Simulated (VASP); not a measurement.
Set up this calculation in VASP 6.6.1, as the native input.

```
Task                   : single point
Functional             : PBEsol
Dispersion             : D3(BJ)
Potentials or basis    : VASP PAW PBE potentials, release 64 (Se, W_sv, S)
Cutoff                 : 400 eV
k mesh                 : 12 × 12 × 1
Occupations            : gaussian, width 0.04 eV
Spin                   : no spin polarisation
Dipole correction      : yes
Further INCAR settings : ALGO = Normal; EDIFF = 1e-06; NBANDS = 35; NELMDL = -8
```

The structure of W2Se3S (an interface model) lies in POSCAR:

```
W2Se3S
1.0
    3.2404358972      0.0000000000      0.0000000000
   -1.6202179486      2.8062998063      0.0000000000
    0.0000000000      0.0000000000     24.7600000000
Se W S
3 2 1
Direct
    0.6666666667      0.3333333333      0.3112694539
    0.6666666667      0.3333333333      0.4467847856
    0.0000000000      0.0000000000      0.6891004816
    0.3333333333      0.6666666667      0.3791512419
    0.3333333333      0.6666666667      0.6208285912
    0.0000000000      0.0000000000      0.5597313587
```

The input as run:

INCAR

```
SYSTEM = W2Se3S
  PREC = Accurate
  ENCUT = 400
  EDIFF = 1E-6
  ISMEAR = 0
  SIGMA = 0.04
  LREAL = .FALSE.
  LASPH = .TRUE.
  NELM = 120
  ALGO = Normal
  ISIF = 2
  LWAVE = .FALSE.
  LCHARG = .FALSE.
  LDIPOL = .TRUE.
  IDIPOL = 3
  DIPOL = 0.5 0.5 0.501
  GGA = PS
  IVDW = 12
  NBANDS = 35
  GGA_COMPAT = .FALSE.
  NELMDL = -8
```

KPOINTS

```
regular mesh
0
G
  12 12 1
  0 0 0
```

Potentials or basis: VASP PAW PBE potentials, release 64 (Se, W_sv, S).

The run is started by

```console
$ cat potpaw_PBE.64/Se/POTCAR potpaw_PBE.64/W_sv/POTCAR potpaw_PBE.64/S/POTCAR > POTCAR
$ mpirun -np 1 vasp_std > vasp.out
```

It gave:

- Largest force: 0.065 eV/Å
- Band gap on the k mesh: 0.75 eV (least direct gap 1.05 eV)
- Dispersion energy per atom: -0.360 eV

Caveat: the PAW data sets were made with another functional, which shifts forces and pressure a little; spin-orbit coupling is left out, which moves the levels of the heavy elements.

Run time: 4.1 min on 1 thread of Intel Xeon 8481C, with other jobs on the host, peak memory 0.35 GiB.
